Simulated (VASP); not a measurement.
# TbGa2O3 (R-3m) in VASP: single point with PBE

Aim: the single point of TbGa2O3 with PBE.

All numbers are computed with VASP 6.6.1; they aren't measurements. Logs are shortened: lines on timing, memory, paths and dates and some standing lists are left out, and cuts for length are marked.

## 1. The cell of the first run

The structure is trigonal, space group R-3m (No. 166). Conventional cell: a = 6.042 Å, b = 6.042 Å, c = 8.636 Å, α = 90.00°, β = 90.00°, γ = 120.00°. Tb (site symmetry -3m) has 6 O at 2.26 Å and 2 Ga at 2.87 Å within 3.0 Å. Ga (site symmetry 3m) has 3 O at 2.25 Å and 1 Tb at 2.87 Å and 1 Ga at 2.90 Å within 3.0 Å. Within 3.1 Å of O (site symmetry 2/m) lie 2 Ga at 2.25 Å and 2 Tb at 2.26 Å and 4 O at 3.02 Å.

The cell was generated, and may not be a known phase.

## 2. Single point, PBE

INCAR

```
PREC = Accurate ; ENCUT = 600
EDIFF = 1E-6 ; ISMEAR = 0
SIGMA = 0.2 ; LREAL = F
LASPH = T ; NELM = 200
ALGO = Normal ; ISIF = 2
LWAVE = F ; LCHARG = F
GGA = PE ; NBANDS = 40
GGA_COMPAT = F ; LMAXMIX = 6
```

KPOINTS

```
Automatic mesh
0
Gamma
  4 4 4
```

POSCAR

```
TbGa2O3
1.0
    3.0211484216      1.7442608533      2.8785525057
   -3.0211484216      1.7442608533      2.8785525057
    0.0000000000     -3.4885217101      2.8785525035
Tb Ga O
1 2 3
Direct
    0.0000000000      0.0000000000      0.0000000000
    0.6678469960      0.6678469960      0.6678469960
    0.3321530040      0.3321530040      0.3321530040
    0.0000000000      0.5000000000      0.0000000000
    0.5000000000      0.0000000000      0.0000000000
    0.0000000000      0.0000000000      0.5000000000
```

Potentials or basis: VASP PAW PBE potentials, release 64 (Tb, Ga_d, O).

On the command line:

```
cat potpaw_PBE.64/Tb/POTCAR potpaw_PBE.64/Ga_d/POTCAR potpaw_PBE.64/O/POTCAR > POTCAR
mpirun -np 1 vasp_std > vasp.out
```

OUTCAR:

```text
PREC = Accurate
   ENCUT = 600
   EDIFF = 1E-6
   ISMEAR = 0
   LREAL = F
   LASPH = T
   NELM = 200
   ISIF = 2
   GGA = PE

 ion  position               nearest neighbor table
   1  0.000  0.000  0.000-   6 2.26   6 2.26   4 2.26   5 2.26   4 2.26   5 2.26   2 2.87   3 2.87

   2  0.668  0.668  0.668-   4 2.25   5 2.25   6 2.25   1 2.87   3 2.90
   3  0.332  0.332  0.332-   4 2.25   5 2.25   6 2.25   1 2.87   2 2.90
   4  0.000  0.500  0.000-   2 2.25   3 2.25   1 2.26   1 2.26
   5  0.500  0.000  0.000-   2 2.25   3 2.25   1 2.26   1 2.26
   6  0.000  0.000  0.500-   2 2.25   3 2.25   1 2.26   1 2.26

  LATTYP: Found a trigonal (rhomboedric) cell.
 ALAT       =     4.5228141945
 COS(alpha) =     0.1076060323

  Lattice vectors:

 A1 = (   3.0211484216,   1.7442608533,   2.8785525057)
 A2 = (  -3.0211484216,   1.7442608533,   2.8785525057)
 A3 = (   0.0000000000,  -3.4885217101,   2.8785525035)

Analysis of symmetry for initial positions (statically):
=====================================================================
 Subroutine PRICEL returns:
 Original cell was already a primitive cell.

 Routine SETGRP: Setting up the symmetry group for a
 trigonal (rhombohedral) supercell.

 Subroutine GETGRP returns: Found 12 space group operations
 (whereof 12 operations were pure point group operations)
 out of a pool of 12 trial point group operations.

The static configuration has the point symmetry D_3d.

Analysis of symmetry for dynamics (positions and initial velocities):
=====================================================================
 Subroutine PRICEL returns:
 Original cell was already a primitive cell.

 Routine SETGRP: Setting up the symmetry group for a
 trigonal (rhombohedral) supercell.

 Subroutine GETGRP returns: Found 12 space group operations
 (whereof 12 operations were pure point group operations)
 out of a pool of 12 trial point group operations.

The dynamic configuration has the point symmetry D_3d.

 Subroutine INISYM returns: Found 12 space group operations
 (whereof 12 operations are pure point group operations),
 and found     1 'primitive' translations

----------------------------------------------------------------------------------------

                                     Primitive cell

  volume of cell :      91.0141

  direct lattice vectors                    reciprocal lattice vectors
     3.021148422  1.744260853  2.878552506     0.165499979  0.095551457  0.115798942
    -3.021148422  1.744260853  2.878552506    -0.165499979  0.095551457  0.115798942
     0.000000000 -3.488521710  2.878552503     0.000000000 -0.191102915  0.115798941

  length of vectors
     4.522814194  4.522814194  4.522814194     0.223449589  0.223449589  0.223449589

  position of ions in fractional coordinates (direct lattice)
     0.000000000  0.000000000  0.000000000
     0.667846996  0.667846996  0.667846996
     0.332153004  0.332153004  0.332153004
     0.000000000  0.500000000  0.000000000
     0.500000000  0.000000000  0.000000000
     1.000000000  1.000000000  0.500000000

  ion indices of the primitive-cell ions
   primitive index   ion index
                 1           1
                 2           2
                 3           3
                 4           4
                 5           5
                 6           6

----------------------------------------------------------------------------------------

 KPOINTS: Automatic mesh

Automatic generation of k-mesh.
 Grid dimensions read from file:
 generate k-points for:    4    4    4

 Generating k-lattice:

  Cartesian coordinates                     Fractional coordinates (reciprocal lattice)
     0.041374995  0.023887864  0.028949735     0.250000000  0.000000000 -0.000000000
    -0.041374995  0.023887864  0.028949735     0.000000000  0.250000000 -0.000000000
     0.000000000 -0.047775729  0.028949735     0.000000000  0.000000000  0.250000000

  Length of vectors
     0.055862397  0.055862397  0.055862397

  Shift w.r.t. Gamma in fractional coordinates (k-lattice)
     0.000000000  0.000000000  0.000000000

 Subroutine IBZKPT returns following result:
 ===========================================

 Found     13 irreducible k-points:

 Following reciprocal coordinates:
            Coordinates               Weight
  0.000000  0.000000  0.000000      1.000000
  0.250000  0.000000  0.000000      6.000000
  0.500000  0.000000  0.000000      3.000000
  0.250000  0.250000  0.000000      6.000000
  0.500000  0.250000 -0.000000     12.000000
 -0.250000  0.250000  0.000000      6.000000
  0.500000  0.500000  0.000000      3.000000
  0.250000  0.250000  0.250000      2.000000
  0.500000  0.250000  0.250000      6.000000
 -0.250000  0.250000  0.250000      6.000000
  0.500000  0.500000  0.250000      6.000000
 -0.250000  0.500000  0.250000      6.000000
  0.500000  0.500000  0.500000      1.000000
   k-points           NKPTS =     13   k-points in BZ     NKDIM =     13   number of bands    NBANDS=     40
   number of dos      NEDOS =    301   number of ions     NIONS =      6
   total plane-waves  NPLWV =  46656
   dimension x,y,z NGX =    36 NGY =   36 NGZ =   36
   dimension x,y,z NGXF=    72 NGYF=   72 NGZF=   72
   ions per type =               1   2   3
   NGX,Y,Z   is equivalent  to a cutoff of  13.23, 13.23, 13.23 a.u.
   NGXF,Y,Z  is equivalent  to a cutoff of  26.47, 26.47, 26.47 a.u.
 SYSTEM =  unknown system
   PREC   = accura    normal or accurate (medium, high low for compatibility)
   ISTART =      0    job   : 0-new  1-cont  2-samecut
   ICHARG =      2    charge: 1-file 2-atom 10-const
   ISPIN  =      1    spin polarized calculation?
   LNONCOLLINEAR =      F non collinear calculations
   LSORBIT =      F    spin-orbit coupling
   LASPH  =      T    aspherical Exc in radial PAW
   ENCUT  =  600.0 eV  44.10 Ry    6.64 a.u.   9.03  9.03  9.03*2*pi/ulx,y,z
   NELM   =    200;   NELMIN=  2; NELMDL= -5     # of ELM steps
   EDIFF  = 0.1E-05   stopping-criterion for ELM
   LREAL  =      F    real-space projection
   EDIFFG = 0.1E-04   stopping-criterion for IOM
   NSW    =      0    number of steps for IOM
   IBRION =     -1    ionic relax: 0-MD 1-quasi-New 2-CG
   NFREE  =      0    steps in history (QN), initial steepest desc. (CG)
   ISIF   =      2    stress and relaxation
   ISYM   =      2    0-nonsym 1-usesym 2-fastsym
   POTIM  = 0.5000    time-step for ionic-motion
   TEBEG  =    0.0;   TEEND  =   0.0 temperature during run
   PSTRESS=    0.0 pullay stress
   NELECT =      63.0000    total number of electrons
   NUPDOWN=      -1.0000    fix difference up-down
   EMIN   =  10.00;   EMAX   =-10.00  energy-range for DOS
   EFERMI =   0.00;   METHOD = LEGACY
   ISMEAR =     0;   SIGMA  =   0.20  broadening in eV -4-tet -1-fermi 0-gaus
   EFERMI_NEDOS =   21; number of points for ismear=-14 and -15
   IALGO  =     38    algorithm
   IMIX   =      4    mixing-type and parameters
     AMIX     =   0.40;   BMIX     =  1.00
     AMIX_MAG =   1.60;   BMIX_MAG =  1.00
  volume/ion in A,a.u.               =      15.17       102.37
  Fermi-wavevector in a.u.,A,eV,Ry     =   1.448167  2.736639 28.533979  2.097188
  Thomas-Fermi vector in A             =   2.566039
   LORBIT       =      0    0 simple, 1 ext, 2 COOP (PROOUT), +10 PAW based schemes
   GGA     = PE    functional components
   LHFCALC =     F    Hartree Fock is set to
   AEXX    =    0.0000 exact exchange contribution
   IVDW    =     0    specifies the selected vdW correction
   LEPSILON=     F    determine dielectric tensor
   LRPA    =     F    only Hartree local field effects (RPA)
 non-spin polarized calculation
 Gauss-broadening in eV      SIGMA  =   0.20
  energy-cutoff  :      600.00
  volume of cell :       91.01
 maximum number of plane-waves:      3072
   NGX = 19   NGY = 19   NGZ = 19

 number of electron      62.9999968 magnetization

 Free energy of the ion-electron system (eV)
  ---------------------------------------------------
  ext. energy  EPLUGINS =         0.00000000
  ---------------------------------------------------
  free energy    TOTEN  =       -34.87946089 eV

  energy without entropy =      -34.31391716  energy(sigma->0) =      -34.59668902

 E-fermi :   3.4365     XC(G=0): -10.6643

 val. band max:        3.4300558030   @ k =  -0.2500   0.5000   0.2500
 cond. band min:       3.4373140781   @ k =   0.5000   0.0000   0.0000
 fundamental gap:      0.0072582751
 Fermi energy:         3.4364970169

 k-point     1 :       0.0000    0.0000    0.0000
  band No.  band energies     occupation
      1     -39.5016      2.00000
      2     -16.9391      2.00000
      3     -16.6739      2.00000
      4     -16.6739      2.00000
      5     -14.7419      2.00000
      6     -14.3393      2.00000
[... 32 lines left out ...]
     39       8.5035      0.00000
     40       8.5035      0.00000

 k-point     2 :       0.2500    0.0000    0.0000
  band No.  band energies     occupation
      1     -39.5000      2.00000
      2     -17.3274      2.00000
      3     -16.7966      2.00000
      4     -16.6694      2.00000
      5     -14.6073      2.00000
      6     -14.3426      2.00000
[... 32 lines left out ...]
     39       7.7760      0.00000
     40       8.4499      0.00000

 k-point     3 :       0.5000    0.0000    0.0000
  band No.  band energies     occupation
      1     -39.4985      2.00000
      2     -17.6675      2.00000
      3     -16.8035      2.00000
      4     -16.6648      2.00000
      5     -14.5753      2.00000
      6     -14.3458      2.00000
[... 380 lines left out ...]
  band No.  band energies     occupation
      1     -39.4955      2.00000
      2     -17.7281      2.00000
      3     -17.2618      2.00000
      4     -17.1411      2.00000
      5     -13.7106      2.00000
      6     -13.5455      2.00000
[... 32 lines left out ...]
     39       8.6892      0.00000
     40       9.1031      0.00000

 k-point    13 :       0.5000    0.5000    0.5000
  band No.  band energies     occupation
      1     -39.4926      2.00000
      2     -17.9092      2.00000
      3     -17.4448      2.00000
      4     -17.4448      2.00000
      5     -12.9959      2.00000
      6     -12.9959      2.00000
[... 32 lines left out ...]
     39       8.9446      0.00000
     40       8.9446      0.00000

------------------------ aborting loop because EDIFF is reached ----------------------------------------

  FORCE on cell =-STRESS in cart. coord.  units (eV):
  Direction    XX          YY          ZZ          XY          YZ          ZX
  --------------------------------------------------------------------------------------
  -------------------------------------------------------------------------------------
  Total       -0.5349905     -0.5349905      0.5721610     -0.0000000     -0.0000000      0.0000000
  in kB       -9.4177637     -9.4177637     10.0720980     -0.0000000     -0.0000000      0.0000000
  external PRESSURE =      -2.9211431 kB  Pullay stress =       0.0000000 kB

 VOLUME and BASIS-vectors are now :
 -----------------------------------------------------------------------------
  energy-cutoff  :      600.00
  volume of cell :       91.01
      direct lattice vectors                 reciprocal lattice vectors
     3.021148422  1.744260853  2.878552506     0.165499979  0.095551457  0.115798942
    -3.021148422  1.744260853  2.878552506    -0.165499979  0.095551457  0.115798942
     0.000000000 -3.488521710  2.878552503     0.000000000 -0.191102915  0.115798941

 POSITION                                       TOTAL-FORCE (eV/Angst)
 -----------------------------------------------------------------------------------
      0.00000      0.00000      0.00000        -0.000000      0.000000      0.000000
      0.00000     -0.00000      5.76730        -0.000000      0.000000     -0.026151
      0.00000     -0.00000      2.86836        -0.000000     -0.000000      0.026151
     -1.51057      0.87213      1.43928         0.000000      0.000000      0.000000
      1.51057      0.87213      1.43928        -0.000000     -0.000000      0.000000
      0.00000     -1.74426      1.43928        -0.000000     -0.000000      0.000000
 -----------------------------------------------------------------------------------
    total drift:                                0.000000     -0.000000      0.000000

  FREE ENERGIE OF THE ION-ELECTRON SYSTEM (eV)
  ---------------------------------------------------
  free  energy   TOTEN  =       -34.8794608867 eV

  energy  without entropy=      -34.3139171561  energy(sigma->0) =      -34.59668902
```

It took 7.7 min on 1 thread of Intel Xeon 8481C, shared host; peak memory 0.25 GiB.

Results:

```yaml
Free_energy: -34.8795 eV
Pressure: -0.3 GPa
Largest_force: 0.026 eV/Å
Band_gap_on_the_k_mesh: zero (an odd number of electrons rules out a gap without spin polarisation)
```

Forces on the atoms (eV/Å):
```
Tb   0.000  0.000  0.000
Ga   0.000  0.000 -0.026
Ga   0.000  0.000  0.026
O    0.000  0.000  0.000
O    0.000  0.000  0.000
O    0.000  0.000  0.000
```

Caveat: spin-orbit coupling is left out, which moves the levels of the heavy elements; an odd number of electrons without spin polarisation forces a metal; a magnetic or distorted state may lie lower; the run has no spin polarisation; semilocal functionals describe open f shells poorly, which spoils levels, moments and volumes. With open d or f shells a metallic result of PBE can be an artefact of self-interaction; +U or a hybrid may open a gap.
